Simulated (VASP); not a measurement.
# MgO (Fm-3m) in VASP: single point with PBE

Aim: the single point of MgO with PBE.

Everything below comes from runs of VASP 6.6.1. Logs are shortened: lines on timing, memory, paths and dates and some standing lists are left out, and cuts for length are marked.

**1. The cell of the first run**

Symmetry: Fm-3m, No. 225, cubic system. Conventional cell: a = 4.212 Å, b = 4.212 Å, c = 4.212 Å, α = 90.00°, β = 90.00°, γ = 90.00°. Mg (site symmetry m-3m) has 6 O at 2.11 Å within 2.8 Å. O (site symmetry m-3m) has 6 Mg at 2.11 Å within 2.8 Å.

**2. Single point, PBE**

Input file INCAR:

```
SYSTEM = MgO
PREC = Accurate ; ENCUT = 840
EDIFF = 1E-6 ; ISMEAR = -1
SIGMA = 0.05 ; LREAL = .FALSE.
LASPH = .TRUE. ; NELM = 120
ALGO = Normal ; ISIF = 2
LWAVE = .FALSE. ; LCHARG = .FALSE.
GGA = PE ; NBANDS = 15
GGA_COMPAT = .FALSE.
```

Input file KPOINTS:

```
Automatic mesh
0
G
  8 8 8
  0 0 0
```

Input file POSCAR:

```
MgO
1.0
    0.0000000000      2.1060700000      2.1060700000
    2.1060700000      0.0000000000      2.1060700000
    2.1060700000      2.1060700000      0.0000000000
Mg O
1 1
Direct
    0.0000000000      0.0000000000      0.0000000000
    0.5000000000      0.5000000000      0.5000000000
```

Potentials or basis: VASP PAW PBE potentials, release 64 (Mg_sv, O).

Command:

```bash
cat potpaw_PBE.64/Mg_sv/POTCAR potpaw_PBE.64/O/POTCAR > POTCAR
mpirun -np 1 vasp_std > vasp.out
```

OUTCAR:

```text
SYSTEM = MgO
   PREC = Accurate
   ENCUT = 840
   EDIFF = 1E-6
   ISMEAR = -1
   LREAL = .FALSE.
   LASPH = .TRUE.
   NELM = 120
   ISIF = 2
   GGA = PE

 ion  position               nearest neighbor table
   1  0.000  0.000  0.000-   2 2.11   2 2.11   2 2.11   2 2.11   2 2.11   2 2.11
   2  0.500  0.500  0.500-   1 2.11   1 2.11   1 2.11   1 2.11   1 2.11   1 2.11

  LATTYP: Found a face centered cubic cell.
 ALAT       =     4.2121400000

  Lattice vectors:

 A1 = (   0.0000000000,   2.1060700000,   2.1060700000)
 A2 = (   2.1060700000,   0.0000000000,   2.1060700000)
 A3 = (   2.1060700000,   2.1060700000,   0.0000000000)

Analysis of symmetry for initial positions (statically):
=====================================================================
 Subroutine PRICEL returns:
 Original cell was already a primitive cell.

 Routine SETGRP: Setting up the symmetry group for a
 face centered cubic supercell.

 Subroutine GETGRP returns: Found 48 space group operations
 (whereof 48 operations were pure point group operations)
 out of a pool of 48 trial point group operations.

The static configuration has the point symmetry O_h .

Analysis of symmetry for dynamics (positions and initial velocities):
=====================================================================
 Subroutine PRICEL returns:
 Original cell was already a primitive cell.

 Routine SETGRP: Setting up the symmetry group for a
 face centered cubic supercell.

 Subroutine GETGRP returns: Found 48 space group operations
 (whereof 48 operations were pure point group operations)
 out of a pool of 48 trial point group operations.

The dynamic configuration has the point symmetry O_h .

 Subroutine INISYM returns: Found 48 space group operations
 (whereof 48 operations are pure point group operations),
 and found     1 'primitive' translations

----------------------------------------------------------------------------------------

                                     Primitive cell

  volume of cell :      18.6831

  direct lattice vectors                    reciprocal lattice vectors
     0.000000000  2.106070000  2.106070000    -0.237409013  0.237409013  0.237409013
     2.106070000  0.000000000  2.106070000     0.237409013 -0.237409013  0.237409013
     2.106070000  2.106070000  0.000000000     0.237409013  0.237409013 -0.237409013

  length of vectors
     2.978432757  2.978432757  2.978432757     0.411204473  0.411204473  0.411204473

[... 89 lines left out ...]
   TEBEG  =    0.0;   TEEND  =   0.0 temperature during run
   PSTRESS=    0.0 pullay stress
   NELECT =      16.0000    total number of electrons
   NUPDOWN=      -1.0000    fix difference up-down
   EMIN   =  10.00;   EMAX   =-10.00  energy-range for DOS
   EFERMI =   0.00;   METHOD = LEGACY
   ISMEAR =    -1;   SIGMA  =   0.05  broadening in eV -4-tet -1-fermi 0-gaus
   EFERMI_NEDOS =   21; number of points for ismear=-14 and -15
   IALGO  =     38    algorithm
   IMIX   =      4    mixing-type and parameters
     AMIX     =   0.40;   BMIX     =  1.00
     AMIX_MAG =   1.60;   BMIX_MAG =  1.00
  volume/ion in A,a.u.               =       9.34        63.04
  Fermi-wavevector in a.u.,A,eV,Ry     =   1.554648  2.937858 32.884327  2.416930
  Thomas-Fermi vector in A             =   2.658704
   LORBIT       =      0    0 simple, 1 ext, 2 COOP (PROOUT), +10 PAW based schemes
   GGA     = PE    functional components
   LHFCALC =     F    Hartree Fock is set to
   AEXX    =    0.0000 exact exchange contribution
   IVDW    =     0    specifies the selected vdW correction
   LEPSILON=     F    determine dielectric tensor
   LRPA    =     F    only Hartree local field effects (RPA)
 non-spin polarized calculation
  energy-cutoff  :      840.00
  volume of cell :       18.68
 maximum number of plane-waves:      1056
   NGX = 15   NGY = 15   NGZ = 15

 number of electron      15.9999995 magnetization

 Free energy of the ion-electron system (eV)
  ---------------------------------------------------
  ext. energy  EPLUGINS =         0.00000000
  ---------------------------------------------------
  free energy    TOTEN  =       -11.87476690 eV

  energy without entropy =      -11.87476690  energy(sigma->0) =      -11.87476690

 E-fermi :   4.2171     XC(G=0): -11.3908

 val. band max:        2.9149799143   @ k =   0.0000   0.0000   0.0000
 cond. band min:       7.6542181262   @ k =   0.0000   0.0000   0.0000
 fundamental gap:      4.7392382119
 Fermi energy:         4.2170729214

 k-point     1 :       0.0000    0.0000    0.0000
  band No.  band energies     occupation
      1     -69.3534      2.00000
      2     -36.0780      2.00000
      3     -36.0780      2.00000
      4     -36.0780      2.00000
      5     -14.3332      2.00000
      6       2.9150      2.00000
      7       2.9150      2.00000
      8       2.9150      2.00000
      9       7.6542      0.00000
     10      18.7207      0.00000
     11      18.7207      0.00000
     12      18.7207      0.00000
     13      22.6335      0.00000
     14      24.4144      0.00000
[... 401 lines left out ...]
      2     -36.1509      2.00000
      3     -36.1081      2.00000
      4     -36.0941      2.00000
      5     -12.8836      2.00000
      6      -1.0723      2.00000
      7       0.9902      2.00000
      8       1.9297      2.00000
      9      12.5936      0.00000
     10      15.1221      0.00000
     11      16.4363      0.00000
     12      19.8340      0.00000
     13      23.4509      0.00000
     14      25.0086      0.00000
     15      29.1083      0.00000

 [... further k-points ...]

------------------------ aborting loop because EDIFF is reached ----------------------------------------

  FORCE on cell =-STRESS in cart. coord.  units (eV):
  Direction    XX          YY          ZZ          XY          YZ          ZX
  --------------------------------------------------------------------------------------
  -------------------------------------------------------------------------------------
  Total        0.5563715      0.5563715      0.5563715      0.0000000      0.0000000     -0.0000000
  in kB       47.7119362     47.7119362     47.7119362      0.0000000      0.0000000     -0.0000000
  external PRESSURE =      47.7119362 kB  Pullay stress =       0.0000000 kB

 VOLUME and BASIS-vectors are now :
 -----------------------------------------------------------------------------
  energy-cutoff  :      840.00
  volume of cell :       18.68
      direct lattice vectors                 reciprocal lattice vectors
     0.000000000  2.106070000  2.106070000    -0.237409013  0.237409013  0.237409013
     2.106070000  0.000000000  2.106070000     0.237409013 -0.237409013  0.237409013
     2.106070000  2.106070000  0.000000000     0.237409013  0.237409013 -0.237409013

 POSITION                                       TOTAL-FORCE (eV/Angst)
 -----------------------------------------------------------------------------------
      0.00000      0.00000      0.00000        -0.000000     -0.000000     -0.000000
      2.10607      2.10607      2.10607         0.000000      0.000000      0.000000
 -----------------------------------------------------------------------------------
    total drift:                                0.000000      0.000000      0.000000

  FREE ENERGIE OF THE ION-ELECTRON SYSTEM (eV)
  ---------------------------------------------------
  free  energy   TOTEN  =       -11.8747669012 eV

  energy  without entropy=      -11.8747669012  energy(sigma->0) =      -11.87476690
```

stdout:

```text
POSCAR found type information on POSCAR MgO
 POSCAR found :  2 types and       2 ions
 scaLAPACK will be used
 LDA part: xc-table for (Slater+PW92), standard interpolation
 POSCAR, INCAR and KPOINTS ok, starting setup
 FFT: planning ... GRIDC
 FFT: planning ... GRID_SOFT
 FFT: planning ... GRID
 WAVECAR not read
 entering main loop
```

Run time: 25 s. Hardware: 1 thread of Intel Xeon Platinum 8259CL at 2.50GHz (Skylake/Cascade Lake), shared host; peak memory 0.15 GiB.

Results:

| Quantity | Value |
| --- | --- |
| Free energy | -11.8748 eV |
| Pressure | 4.8 GPa |
| Band gap on the k mesh | 4.74 eV |

Levels at points of the mesh, in eV from the valence-band top:
| k point | band 6 | band 7 | band 8 | band 9 | band 10 | band 11 |
| --- | --- | --- | --- | --- | --- | --- |
| (0.00, 0.00, 0.00) | 0.00 | 0.00 | 0.00 | 4.74 | 15.81 | 15.81 |
| (0.50, 0.00, 0.00) | -4.61 | -0.66 | -0.66 | 7.91 | 12.62 | 16.33 |
| (0.50, 0.50, 0.00) | -4.05 | -1.34 | -1.34 | 9.13 | 10.00 | 13.10 |

Caveat: the cell stands under pressure.
